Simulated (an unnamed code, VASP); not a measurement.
**One calculation of K2Ca3Cl, two programs**

```
CELL_PARAMETERS angstrom
4.60334 0.00000 0.00000
-2.30167 3.98661 0.00000
0.00000 0.00000 8.08342
ATOMIC_POSITIONS crystal
K 0.66667 0.33333 0.18576
K 0.33333 0.66667 0.81424
Ca 0.66667 0.33333 0.85048
Ca 0.33333 0.66667 0.14952
Ca 0.00000 0.00000 0.00000
Cl 0.00000 0.00000 0.50000
```

Change from the starting cell: species swapped into the Ca2H3Br type (P-3m1, No. 164).

Alike in both runs: task single point; functional PBE; k mesh 6 × 6 × 2; occupations gaussian, width 0.1 eV; no spin polarisation.

```csv
,VASP,unnamed code
version,VASP 6.6.1,unnamed code
potentials or method,"VASP PAW PBE potentials, release 64 (K_sv, Ca_sv, Cl)","scalar-relativistic, plane waves, PAW"
plane-wave cutoff (eV),520,420
valence electrons in the cell,55,55
```

```csv
,VASP,unnamed code,unnamed code less VASP
gap on the k mesh at the Fermi level (eV),none,none,-
pressure (GPa),20.8,20.5,-0.31
"traceless stress, the component that is largest in VASP (GPa)",-8.39,-8.31,+0.083
rms of the force components (eV/Å),1.310,1.290,-0.0208
```

Atom by atom the forces differ by 0.021 eV/Å (rms over components). A gap of «none» marks a metal or a gap that the smearing closes. With one functional, cell and mesh, what is left measures potentials, basis and numerics.

The k mesh is coarse, so the values compare programs but aren't converged.

Cost of the runs:

|  | VASP | unnamed code |
| --- | --- | --- |
| wall time | not given | 9.9 s |
| run on | 1 core | 1 thread |
| processor | Intel Xeon 6975P-C (Granite Rapids) | Arm Neoverse N1 |
| launch command | `mpirun -np 1 vasp_std > vasp.out` | `dft run input.yaml --threads 1 --pin off --max-ram 2560MiB --backend cpu --events-out ev --progress --plain --runs-dir out` |

Each time is that of a single run on a shared host, so it is rough. A run may also have computed things that aren't shown. The unnamed code was a development build.
